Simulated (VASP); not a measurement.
Wanted: the native input for a VASP 6.6.1 run.

```
Task                   : single point
Functional             : PBE
Dispersion             : D3(BJ)
Potentials or basis    : VASP PAW PBE potentials, release 64 (C, F, H)
Cutoff                 : 520 eV
k mesh                 : 2 × 2 × 1
Occupations            : gaussian, width 0.05 eV
Spin                   : no spin polarisation
Dipole correction      : no
Further INCAR settings : LREAL = Auto; ALGO = Normal; EDIFF = 1e-06; NBANDS = 91
```

The structure of HC32F lies in POSCAR:

```
HC32F
1.0
    9.8640000000      0.0000000000      0.0000000000
   -4.9320000000      8.5424750000      0.0000000000
    0.0000000000      0.0000000000     12.0000000000
C F H
32 1 1
Direct
   -0.0011984795     -0.0003462697      0.0804323333
    0.1654190246      0.0829167191      0.0803530000
   -0.0012228191      0.2496435752      0.0804039167
    0.1654234426      0.3329620514      0.0802964167
   -0.0011836571      0.4996635050      0.0804614167
    0.1654381889      0.5830162804      0.0804443333
   -0.0011719273      0.7496689191      0.0805472500
    0.1654889427      0.8330034328      0.0805046667
    0.2488042899     -0.0003541128      0.0804260833
    0.4154637444      0.0829274888      0.0804193333
    0.2486147957      0.2495069637      0.0802862500
    0.4153093579      0.3326815706      0.0804167500
    0.2486911931      0.4996484040      0.0803841667
    0.4153146925      0.5831597985      0.0805658333
    0.2488053585      0.7496650561      0.0804968333
    0.4154581264      0.8330322301      0.0805099167
    0.4988125562     -0.0003434602      0.0804722500
    0.6654672712      0.0829854345      0.0805083333
    0.4988458581      0.2495193723      0.0804315833
    0.6654874451      0.3329655633      0.0804927500
    0.4988485367      0.4997112663      0.0808590833
    0.6658150459      0.5831665881      0.0807486667
    0.4988161643      0.7497839912      0.0805950000
    0.6654836097      0.8330168950      0.0806145833
    0.7488119858     -0.0003360853      0.0805485000
    0.9154761183      0.0829850834      0.0804607500
    0.7488207875      0.2496490771      0.0805019167
    0.9154772913      0.3329963506      0.0804619167
    0.7489184910      0.4996666657      0.0805980000
    0.9155476832      0.5830201435      0.0805485000
    0.7489205746      0.7497679537      0.0806740833
    0.9155401721      0.8330296548      0.0805540833
    0.4621361401      0.4590149810      0.3409874167
    0.4716922972      0.4664381224      0.2629931667
```

One way to write it, as run:

INCAR

```
SYSTEM = HC32F
PREC = Accurate
ENCUT = 520
EDIFF = 1E-6
ISMEAR = 0
SIGMA = 0.05
LREAL = Auto
LASPH = .True.
NELM = 80
ALGO = Normal
ISIF = 2
LWAVE = .False.
LCHARG = .False.
GGA = PE
IVDW = 12
NBANDS = 91
```

KPOINTS

```
regular mesh
0
Gamma
  2 2 1
  0 0 0
```

Potentials or basis: VASP PAW PBE potentials, release 64 (C, F, H).

Command:

```bash
$ cat potpaw_PBE.64/C/POTCAR potpaw_PBE.64/F/POTCAR potpaw_PBE.64/H/POTCAR > POTCAR
$ mpirun -np 1 vasp_std > vasp.out
```

It gave:

```yaml
Largest_force: 0.289 eV/Å
Band_gap_on_the_k_mesh: 1.93 eV
Dispersion_energy_per_atom: -0.087 eV
```

Caveat: there is no dipole correction, which matters where the two faces differ.

Run time: 14 min on 1 thread of Intel(R) Xeon(R) Platinum 8488C (Sapphire Rapids) (shared host), peak memory 1.2 GiB.
